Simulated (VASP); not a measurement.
Here is a VASP 6.6.1 calculation.

INCAR

```
SYSTEM = AlGa3N2
PREC     = Accurate       ! precision mode
ENCUT    = 600            ! plane-wave cutoff, eV
EDIFF    = 1E-6           ! SCF threshold, eV
ISMEAR   = 0              ! smearing method
SIGMA    = 0.15           ! smearing width, eV
LREAL    = .False.        ! projectors in reciprocal space
LASPH    = .True.         ! aspherical terms in the spheres
NELM     = 120            ! most SCF steps
ALGO     = Normal         ! electronic algorithm
ISIF     = 2              ! what is computed and relaxed
LWAVE    = .False.        ! write WAVECAR
LCHARG   = .True.         ! write CHGCAR
GGA      = PE             ! functional
LELF     = .True.         ! ELF
LVHAR    = .True.       
NBANDS   = 35             ! bands
GGA_COMPAT= .False.
```

KPOINTS

```
Automatic mesh
0
Gamma
  3 3 3
  0 0 0
```

File POSCAR:

```
AlGa3N2
1.0
    6.3826603198      0.0000000000      0.0000000000
   -3.1913301599      5.5275459807      0.0000000000
    0.0000000000      0.0000000000      3.6819686533
Al Ga N
1 3 2
Direct
    0.0000000000      0.0000000000      0.0000000000
    0.5000000000      0.0000000000      0.0000000000
    0.0000000000      0.5000000000      0.0000000000
    0.5000000000      0.5000000000      0.0000000000
    0.3333333333      0.6666666667      0.0000000000
    0.6666666667      0.3333333333      0.0000000000
```

Potentials or basis: VASP PAW PBE potentials, release 64 (Al, Ga_d, N).

Launch:

```sh
$ cat potpaw_PBE.64/Al/POTCAR potpaw_PBE.64/Ga_d/POTCAR potpaw_PBE.64/N/POTCAR > POTCAR
$ mpirun -np 1 vasp_std > vasp.out
```

(1) What does it give for the band gap on the k mesh?

(2) What does it give for the pressure?

Results:

(1) zero (bands 26 and 27 overlap by 0.42 eV).

(2) 0.2 GPa.

Caveat: the k points lie up to 0.57 Å⁻¹ apart; semilocal functionals underestimate gaps, and a narrow one can read as zero.

Run time: the PBE single point behind this (6 atoms in its input) took 60 s of wall time on one MPI rank of Intel Xeon (Emerald Rapids). The host was shared, so the time is rough.
